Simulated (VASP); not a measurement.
Set up this calculation in VASP 6.6.1, as the native input.

* Task: relaxation of the atoms
* Functional: PBE
* Potentials or basis: VASP PAW PBE potentials, release 64 (C)
* Cutoff: 520 eV
* k mesh: 9 × 9 × 9
* Occupations: gaussian, width 0.02 eV
* Spin: no spin polarisation
* Dipole correction: no
* Further INCAR settings: ALGO = Normal; EDIFF = 1e-07; IBRION = 2; EDIFFG = -0.002; NSW = 60

The structure of C lies in POSCAR:

```
C
1.0
   -0.0190485653      1.7846124615      1.7846124615
    1.7846124615     -0.0190485653      1.7846124615
    1.7846124615      1.7846124615     -0.0190485653
C
2
Direct
    0.0000000000      0.0000000000      0.0000000000
    0.2500000000      0.2500000000      0.2500000000
```

This cell differs from its parent crystal: strained cell.

These files were run (other wordings do the same):

INCAR

```
PREC     = Accurate       # precision mode
ENCUT    = 520            # plane-wave cutoff, eV
EDIFF    = 1E-7           # SCF threshold, eV
ISMEAR   = 0              # smearing method
SIGMA    = 0.02           # smearing width, eV
LREAL    = False          # projectors in reciprocal space
LASPH    = True           # aspherical terms in the spheres
NELM     = 120            # most SCF steps
ALGO     = Normal         # electronic algorithm
ISIF     = 2              # what is computed and relaxed
LWAVE    = False          # write WAVECAR
LCHARG   = False          # write CHGCAR
GGA      = PE             # functional
IBRION   = 2              # ionic algorithm
NSW      = 60             # ionic steps
EDIFFG   = -0.002         # ionic threshold
GGA_COMPAT= False        
NELMIN   = 4
```

KPOINTS

```
regular mesh
0
Gamma
  9 9 9
```

Potentials or basis: VASP PAW PBE potentials, release 64 (C).

The run is started by

```sh
$ cat potpaw_PBE.64/C/POTCAR > POTCAR
$ mpirun -np 1 vasp_std > vasp.out
```

Results of the run:

The energy gained by relaxing is 0.0 meV/atom and the ionic steps are 3. The pressure after relaxing is -5.1 GPa and the band gap on the k mesh is 4.08 eV (least direct gap 5.37 eV).

Caveat: the cell differs from its parent crystal (strained cell).

It took 20 s on 1 thread of Intel(R) Xeon(R) Processor (Emerald Rapids), on a shared host, peak memory 0.11 GiB.
